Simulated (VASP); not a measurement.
Input of a VASP 6.6.1 run:

POSCAR

```
SiC3
1.0
    1.4154339595      0.8172011775      4.6700734293
   -1.4154339595      0.8172011775      4.6700734293
    0.0000000000     -1.6344023551      4.6700734293
C Si
3 1
Direct
    1.0082378924      0.0082378924      0.0082378924
    0.4889604674      0.4889604674      0.4889604674
    0.3791724033      0.3791724033      0.3791724033
    0.8736292368      0.8736292368      0.8736292368
```

INCAR.step1

```
SYSTEM = SiC3
PREC     = Accurate       ! precision mode
ENCUT    = 660            ! plane-wave cutoff, eV
ISMEAR   = 0              ! smearing method
SIGMA    = 0.01           ! smearing width, eV
LREAL    = .False.        ! projectors in reciprocal space
LASPH    = .True.         ! aspherical terms in the spheres
NELM     = 120            ! most SCF steps
NBANDS   = 16             ! bands
GGA      = PE             ! functional
ALGO     = Normal         ! electronic algorithm
EDIFF    = 1E-5           ! SCF threshold, eV
LWAVE    = .True.         ! write WAVECAR
LCHARG   = .False.        ! write CHGCAR
GGA_COMPAT= .False.
```

Contents of INCAR.step2:

```
SYSTEM = SiC3
PREC     = Accurate       ! precision mode
ENCUT    = 660            ! plane-wave cutoff, eV
EDIFF    = 1E-6           ! SCF threshold, eV
ISMEAR   = 0              ! smearing method
SIGMA    = 0.01           ! smearing width, eV
LREAL    = .False.        ! projectors in reciprocal space
LASPH    = .True.         ! aspherical terms in the spheres
NELM     = 120            ! most SCF steps
ALGO     = Normal         ! electronic algorithm
ISIF     = 2              ! what is computed and relaxed
LWAVE    = .False.        ! write WAVECAR
LCHARG   = .False.        ! write CHGCAR
METAGGA  = R2SCAN         ! meta-GGA
LMIXTAU  = .True.       
NBANDS   = 16             ! bands
ISTART   = 1            
GGA_COMPAT= .False.
```

The input KPOINTS:

```
Automatic mesh
0
Gamma
  8 8 8
  0 0 0
```

Potentials or basis: VASP PAW PBE potentials, release 64 (C, Si).

Launch:

```console
$ cat potpaw_PBE.64/C/POTCAR potpaw_PBE.64/Si/POTCAR > POTCAR
$ cp INCAR.step1 INCAR
$ mpirun -np 1 vasp_std > vasp.out
$ cp INCAR.step2 INCAR
$ mpirun -np 1 vasp_std > vasp.out
```

Problem. Predict the largest force.

Solution. 0.073 eV/Å.

Problem. Predict the pressure.

Solution. -0.3 GPa.

Problem. What does it give for the band gap on the k mesh?

Solution. 1.90 eV (least direct gap 3.60 eV).

Stress tensor (GPa, compression positive):
```
-0.26  0.00  0.00
 0.00 -0.26  0.00
 0.00  0.00 -0.53
```

Caveat: the PAW data sets were made with another functional, which shifts forces and pressure a little. A k mesh can miss the band edges.

Time and hardware: the r2SCAN single point behind this (4 atoms in its input) took 5.8 min of wall time on one MPI rank of Intel Xeon (Emerald Rapids). The host was shared with other jobs, which can slow a run.
